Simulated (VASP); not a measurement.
Write the native input for VASP 6.6.1 that does the following.

```yaml
Task: single point
Functional: r2SCAN
Potentials_or_basis: VASP PAW PBE potentials, release 64 (C, Si)
Cutoff: 660 eV
k_mesh: 6 × 6 × 6
Occupations: fermi-dirac, width 0.02 eV
Spin: no spin polarisation
Dipole_correction: no
Further_INCAR_settings: ALGO = Normal; EDIFF = 1e-06; NBANDS = 16
```

The system is Si3C.

```
C Si
1.0
     1.69861    0.98069    5.87092
    -1.69861    0.98069    5.87092
     0.00000   -1.96139    5.87092
C Si
1 3
Direct
  0.99897 0.99897 0.99897
  0.49662 0.49662 0.49662
  0.36388 0.36388 0.36388
  0.89053 0.89053 0.89053
```

One way to write it, as run:

POSCAR

```
Si3C
1.0
    1.6986113246      0.9806937055      5.8709154094
   -1.6986113246      0.9806937055      5.8709154094
    0.0000000000     -1.9613874110      5.8709154094
C Si
1 3
Direct
    0.9989692349     -0.0010307651     -0.0010307651
    0.4966196746      0.4966196746      0.4966196746
    0.3638779033      0.3638779033      0.3638779033
    0.8905331871      0.8905331871      0.8905331871
```

INCAR.step1

```
SYSTEM = Si3C
ALGO = Normal ; EDIFF = 1E-5
ENCUT = 660 ; GGA = PE
GGA_COMPAT = .False. ; ISMEAR = -1
LASPH = .True. ; LCHARG = .False.
LREAL = .False. ; LWAVE = .True.
NBANDS = 16 ; NELM = 120
PREC = Accurate ; SIGMA = 0.02
```

INCAR.step2

```
SYSTEM = Si3C
ALGO = Normal ; EDIFF = 1E-6
ENCUT = 660 ; GGA_COMPAT = .False.
ISIF = 2 ; ISMEAR = -1
ISTART = 1 ; LASPH = .True.
LCHARG = .True. ; LELF = .True.
LMIXTAU = .True. ; LREAL = .False.
LVHAR = .True. ; LWAVE = .False.
METAGGA = R2SCAN ; NBANDS = 16
NELM = 120 ; PREC = Accurate
SIGMA = 0.02
```

KPOINTS

```
k-points
0
Gamma
  6 6 6
  0 0 0
```

Potentials or basis: VASP PAW PBE potentials, release 64 (C, Si).

Launch:

```console
$ cat potpaw_PBE.64/C/POTCAR potpaw_PBE.64/Si/POTCAR > POTCAR
$ cp INCAR.step1 INCAR
$ mpirun -np 1 vasp_std > vasp.out
$ cp INCAR.step2 INCAR
$ mpirun -np 1 vasp_std > vasp.out
```

It gave:

```
Pressure               : 0.0 GPa
Largest force          : 0.194 eV/Å
Band gap on the k mesh : zero (bands 8 and 9 overlap by 1.28 eV)
```

Caveat: the k points lie up to 0.36 Å⁻¹ apart, too coarse for converged energies and pressures of a metal; the PAW data sets were made with another functional, which shifts forces and pressure a little.

It took 9.2 min on 1 thread of Intel(R) Xeon(R) Processor (Emerald Rapids), with other jobs on the host, peak memory 0.43 GiB.
